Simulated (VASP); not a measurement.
A run of VASP 6.6.1 is set up as follows.

INCAR

```
SYSTEM = HfO2
PREC = Accurate
ENCUT = 600
EDIFF = 1E-7
ISMEAR = 0
SIGMA = 0.01
LREAL = .False.
LASPH = .True.
NELM = 120
ALGO = Normal
ISIF = 3
LWAVE = .False.
LCHARG = .False.
GGA = PE
IVDW = 12
IBRION = 2
NSW = 80
EDIFFG = -0.005
GGA_COMPAT = .False.
NELMIN = 4
```

KPOINTS

```
Automatic mesh
0
Gamma
  6 6 6
  0 0 0
```

The input POSCAR:

```
HfO2
1.0
    0.0000000000      2.5575000000      2.5575000000
    2.5575000000      0.0000000000      2.5575000000
    2.5575000000      2.5575000000      0.0000000000
Hf O
1 2
Direct
    0.0000000000      0.0000000000      0.0000000000
    0.2500000000      0.2500000000      0.2500000000
    0.7500000000      0.7500000000      0.7500000000
```

Potentials or basis: VASP PAW PBE potentials, release 64 (Hf_pv, O).

The run is started by

```console
$ cat potpaw_PBE.64/Hf_pv/POTCAR potpaw_PBE.64/O/POTCAR > POTCAR
$ mpirun -np 1 vasp_std > vasp.out
```

**Question.** Predict the relaxed volume.

**Answer.** 10.70 Å³/atom.

**Question.** Estimate the band gap on the k mesh.

**Answer.** 3.84 eV.

The path:
```tsv
step	energy change (eV)	largest force (eV/Å)	pressure (GPa)	volume (Å³)
1	0.0000	0.0000	-9.76	33.46
2	0.0529	0.0000	17.48	30.27
3	-0.0424	0.0000	-0.14	32.13
4	-0.0424	0.0000	0.05	32.11
```

Caveat: spin-orbit coupling is left out, which moves the levels of the heavy elements. Expect the measured gap to be larger: semilocal functionals such as PBE lack the derivative discontinuity.

Run time: the PBE+D3(BJ) cell relaxation behind this (3 atoms in its input) took 30 s on one MPI rank of Intel Xeon 8481C. The host was shared with other jobs.
